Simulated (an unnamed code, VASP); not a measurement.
P: VASP beside the unnamed code

```
CELL_PARAMETERS angstrom
4.62750 0.00000 0.00000
0.00000 3.16019 0.00000
0.00000 0.00000 27.81958
ATOMIC_POSITIONS crystal
P 0.08910 0.00000 0.37914
P 0.41090 0.50000 0.37914
P 0.58910 0.50000 0.30383
P 0.91090 0.00000 0.30383
```

Change from the starting cell: uniaxial_y strain -4.0%.

Alike in both runs: task single point; functional PBE; k mesh 6 × 8 × 1; occupations fermi-dirac, width 0.02 eV; no spin polarisation.

```csv
,VASP,unnamed code
version,VASP 6.6.1,unnamed code
potentials or method,"VASP PAW PBE potentials, release 64 (P)","plane waves, PAW"
plane-wave cutoff (eV),520,420
valence electrons in the cell,20,20
```

The unnamed code gave:

```
rms of the force components (eV/Å) : 0.172
```

Q: Which values does VASP return?

A: rms of the force components (eV/Å): 0.140.

Atom by atom the forces differ by 0.033 eV/Å (rms over components). The functional is the same, so the differences come from potentials, cutoffs and numerics.

Run times:

|  | VASP | unnamed code |
| --- | --- | --- |
| wall time | not given | 4 s |
| run on | 1 core | 2 threads |
| processor | Intel Xeon 6975P-C (Granite Rapids) | AMD EPYC 7R13 (Zen 3) |
| launch command | `mpirun -np 1 vasp_std > vasp.out` | `dft run input.yaml --threads 2 --pin off --max-ram 20275MiB --backend cpu --events-out ev --progress --plain --runs-dir out` |

Each time is that of a single run on a shared host, so it is rough. A time includes anything else that the run computed. The unnamed code was a development build. These times show the scale of the cost.
